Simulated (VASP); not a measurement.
Crystal: NiH3.

```
CELL_PARAMETERS angstrom
3.08592 0.00000 0.00000
0.00000 3.08592 0.00000
0.00000 0.00000 3.08592
ATOMIC_POSITIONS crystal
Ni 0.00000 0.00000 0.00000
H 0.00000 0.50000 0.50000
H 0.50000 0.50000 0.00000
H 0.50000 0.00000 0.50000
```

The cell was generated, and may not be a known phase.

```yaml
Program: VASP 6.6.1
Task: relaxation of cell and atoms
Functional: PBE
Potentials_or_basis: VASP PAW PBE potentials, release 64 (Ni, H)
Cutoff: 600 eV
k_mesh: 5 × 5 × 5
Occupations: gaussian, width 0.15 eV
Spin: collinear spin, ferromagnetic start
Starting_moments: "[2.0, 0.0, 0.0, 0.0] μB"
```

At the start: pressure -31.3 GPa; volume 7.35 Å³/atom.

Problem. How do energy, volume and symmetry change on relaxing?

Solution. Over 5 steps the energy falls by 367.4 meV/atom and the volume is 4.76 Å³/atom (-35.2 %); space group Pm-3m (No. 221, to 0.1 Å) before and after; moment 0.40 μB per cell.

The path:
| step | energy change (eV) | largest force (eV/Å) | pressure (GPa) | volume (Å³) |
| --- | --- | --- | --- | --- |
| 1 | 0.0000 | 0.0000 | -31.29 | 29.39 |
| 2 | -1.0332 | 0.0000 | -24.78 | 23.70 |
| 3 | -1.4446 | 0.0000 | -7.97 | 19.98 |
| 4 | -1.4670 | 0.0000 | 2.97 | 18.71 |
| 5 | -1.4698 | 0.0000 | -0.18 | 19.03 |

Final structure:
```
CELL_PARAMETERS angstrom
2.66990 0.00000 0.00000
0.00000 2.66990 0.00000
0.00000 0.00000 2.66990
ATOMIC_POSITIONS crystal
Ni 0.00000 0.00000 0.00000
H 0.00000 0.50000 0.50000
H 0.50000 0.50000 0.00000
H 0.50000 0.00000 0.50000
```

Caveat: the k points lie up to 0.47 Å⁻¹ apart in the final cell; the volume moved by over 15 % at a fixed basis, so the end points are rough.

Cost: the PBE cell relaxation behind this (4 atoms in its input) took 2.3 min (wall time) on one MPI rank of Intel Xeon 8259CL. Command: `mpirun -np 1 vasp_std > vasp.out`. The host was shared, so the time is rough.
